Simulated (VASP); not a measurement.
CoSn: single point with PBE

Crystal: CoSn.

```
Co Sn
1.0
     5.29659    0.00000    0.00000
    -2.64829    4.58698    0.00000
     0.00000    0.00000    4.23029
Co Sn
3 3
Cartesian
  -1.3241 2.2935 0.0000
  1.3241 2.2935 0.0000
  2.6483 0.0000 0.0000
  2.6483 1.5290 2.1151
  0.0000 3.0580 2.1151
  0.0000 0.0000 0.0000
```

```yaml
Program: VASP 6.6.1
Task: single point
Functional: PBE
Potentials_or_basis: VASP PAW PBE potentials, release 64 (Co, Sn_d)
Cutoff: 520 eV
k_mesh: 12 × 12 × 8
Occupations: gaussian, width 0.1 eV
Spin: no spin polarisation
Dipole_correction: no
Further_INCAR_settings: ALGO = Fast; EDIFF = 1e-06; NBANDS = 44
```

```json
{
 "Pressure": "-0.1 GPa",
 "Band gap on the k mesh": "zero (an odd number of electrons rules out a gap without spin polarisation)"
}
```

Levels at points of the mesh, in eV from the Fermi level:
| k point | band 31 | band 32 | band 33 | band 34 | band 35 | band 36 | band 37 | band 38 |
| --- | --- | --- | --- | --- | --- | --- | --- | --- |
| (0.00, 0.00, 0.00) | -0.42 | -0.42 | -0.39 | -0.39 | 0.51 | 0.60 | 1.36 | 1.36 |
| (0.50, 0.00, 0.00) | -0.62 | -0.40 | -0.40 | 0.72 | 1.01 | 1.65 | 1.79 | 2.45 |
| (0.00, 0.00, 0.50) | -0.90 | -0.48 | -0.47 | -0.47 | -0.38 | -0.38 | -0.11 | 0.52 |
| (0.50, 0.00, 0.50) | -0.92 | -0.67 | -0.47 | -0.41 | -0.38 | -0.13 | 0.45 | 1.25 |

Wall time 3.5 min on 1 thread of Intel(R) Xeon(R) 6975P-C (Granite Rapids), on a shared host, peak memory 0.46 GiB.

Caveat: spin-orbit coupling is left out, which moves the levels of the heavy elements; the run has no spin polarisation. Spin polarisation is off, so any magnetic state and its effect on volume and gap are missing.
